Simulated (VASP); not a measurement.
KMgI3:

```
K Mg I
1.0
     5.74114   -0.04724    0.04108
    -0.04724    5.72533    0.07785
     0.08215    0.15570   11.44580
K Mg I
2 2 6
Direct
  0.01284 0.02663 0.99024
  0.01654 0.00703 0.50717
  0.47142 0.55351 0.23170
  0.50300 0.49125 0.72787
  0.00877 0.52428 0.25845
  0.48527 0.01735 0.24648
  0.50832 0.50285 0.99891
  0.96718 0.48373 0.76086
  0.49598 0.00887 0.75438
  0.50836 0.51056 0.49558
```

| Property | Result |
| --- | --- |
| Program | VASP 6.6.1 |
| Task | relaxation of cell and atoms |
| Functional | PBEsol |
| Potentials or basis | VASP PAW PBE potentials, release 64 (K_sv, Mg, I) |
| Cutoff | 600 eV |
| k mesh | 4 × 4 × 2 |
| Occupations | fermi-dirac, width 0.05 eV |
| Spin | no spin polarisation |

At the start: pressure 1.0 GPa; volume 37.61 Å³/atom.

Task: Where does the relaxation end?

Result: Over 50 steps the energy falls by 34.9 meV/atom and the volume is 38.26 Å³/atom (+1.7 %); space group P1 (No. 1, to 0.1 Å) before, Pm (No. 6, to 0.1 Å).

Step by step:
| step | energy change (eV) | largest force (eV/Å) | pressure (GPa) | volume (Å³) |
| --- | --- | --- | --- | --- |
| 1 | 0.0000 | 1.0021 | 0.97 | 376.11 |
| 3 | -0.2088 | 0.3637 | -0.66 | 397.22 |
| 5 | -0.2958 | 0.1203 | 0.10 | 379.46 |
| 7 | -0.3097 | 0.1147 | -0.10 | 382.87 |
| 9 | -0.3262 | 0.1074 | 0.15 | 378.43 |
| 11 | -0.3311 | 0.1209 | 0.15 | 378.28 |
| 13 | -0.3392 | 0.0868 | -0.03 | 381.39 |
| 15 | -0.3419 | 0.0343 | 0.01 | 380.53 |
| 17 | -0.3426 | 0.0239 | -0.03 | 381.36 |
| 19 | -0.3431 | 0.0262 | 0.04 | 380.15 |
| 21 | -0.3440 | 0.0210 | 0.00 | 380.76 |
| 23 | -0.3441 | 0.0302 | -0.02 | 381.20 |
| 25 | -0.3449 | 0.0260 | 0.03 | 380.43 |
| 27 | -0.3451 | 0.0200 | -0.03 | 381.42 |
| 29 | -0.3455 | 0.0174 | 0.01 | 380.75 |
| 31 | -0.3460 | 0.0240 | -0.01 | 381.25 |
| 33 | -0.3466 | 0.0185 | 0.03 | 380.82 |
| 35 | -0.3468 | 0.0178 | -0.02 | 381.85 |
| 37 | -0.3472 | 0.0297 | 0.02 | 381.41 |
| 39 | -0.3476 | 0.0155 | 0.00 | 381.72 |
| 41 | -0.3480 | 0.0150 | 0.00 | 381.96 |
| 43 | -0.3481 | 0.0206 | 0.02 | 381.91 |
| 45 | -0.3485 | 0.0145 | -0.04 | 383.33 |
| 47 | -0.3487 | 0.0179 | -0.01 | 382.89 |
| 49 | -0.3488 | 0.0144 | 0.00 | 382.83 |
| 50 | -0.3488 | 0.0076 | 0.01 | 382.58 |

Final structure:
```
CELL_PARAMETERS angstrom
5.77316 0.01099 0.00081
0.01037 5.75702 0.00087
0.00114 -0.00002 11.51084
ATOMIC_POSITIONS crystal
K 0.04538 0.03597 0.99648
K 0.05634 0.01679 0.49794
Mg 0.49090 0.50820 0.24682
Mg 0.48994 0.51243 0.74704
I 0.98719 0.49976 0.24768
I 0.48168 0.00713 0.24630
I 0.48213 0.50973 0.99700
I 0.98607 0.51324 0.74724
I 0.47866 0.01207 0.74802
I 0.47938 0.51074 0.49713
```

Caveat: the PAW data sets were made with another functional, which shifts forces and pressure a little.

Cost: the PBEsol cell relaxation behind this (10 atoms in its input) took 64 min of wall time on one NVIDIA H100 GPU, with one MPI rank of Intel Xeon Platinum 8481C (Sapphire Rapids). Command: `mpirun -np 1 vasp_std > vasp.out`. The host and GPU were shared with other jobs, which can slow a run.
